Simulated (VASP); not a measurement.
Here is a VASP 6.6.1 calculation.

The input INCAR:

```
PREC     = Accurate       # precision mode
ENCUT    = 500            # plane-wave cutoff, eV
EDIFF    = 1E-6           # SCF threshold, eV
ISMEAR   = 0              # smearing method
SIGMA    = 0.2            # smearing width, eV
LREAL    = False          # projectors in reciprocal space
LASPH    = True           # aspherical terms in the spheres
NELM     = 120            # most SCF steps
ALGO     = Normal         # electronic algorithm
ISIF     = 2              # what is computed and relaxed
LWAVE    = False          # write WAVECAR
LCHARG   = True           # write CHGCAR
GGA      = PE             # functional
LELF     = True           # ELF
LVHAR    = True         
NBANDS   = 28             # bands
GGA_COMPAT= False
```

Contents of KPOINTS:

```
regular mesh
0
Gamma
  4 4 3
```

The input POSCAR:

```
SrB3Pd2
1.0
    5.3890793097     -0.0000000032      0.0000000000
   -2.6945396521      4.6670795868      0.0000000000
    0.0000000000      0.0000000000      3.2310868043
Sr B Pd
1 3 2
Direct
    0.0000000000      0.0000000000      0.5000000000
    0.5000000000      0.5000000000      0.0000000000
    0.5000000000      0.0000000000      0.0000000000
    0.0000000000      0.5000000000      0.0000000000
    0.3333333333      0.6666666667      0.4993589224
    0.6666666667      0.3333333333      0.5006410776
```

Potentials or basis: VASP PAW PBE potentials, release 64 (Sr_sv, B, Pd).

Launch:

```bash
$ cat potpaw_PBE.64/Sr_sv/POTCAR potpaw_PBE.64/B/POTCAR potpaw_PBE.64/Pd/POTCAR > POTCAR
$ mpirun -np 1 vasp_std > vasp.out
```

(1) What does it give for the pressure?

(2) What does it give for the band gap on the k mesh?

## Answers

(1) 0.4 GPa.

(2) zero (an odd number of electrons rules out a gap without spin polarisation).

Caveat: the k points lie up to 0.65 Å⁻¹ apart, too coarse for converged energies and pressures of a metal; an odd number of electrons without spin polarisation forces a metal; a magnetic or distorted state may lie lower.

Run time: the PBE single point behind this (6 atoms in its input) took 13 s of wall time on one MPI rank of Intel Xeon 8481C. The host was shared with other jobs, which can slow a run.
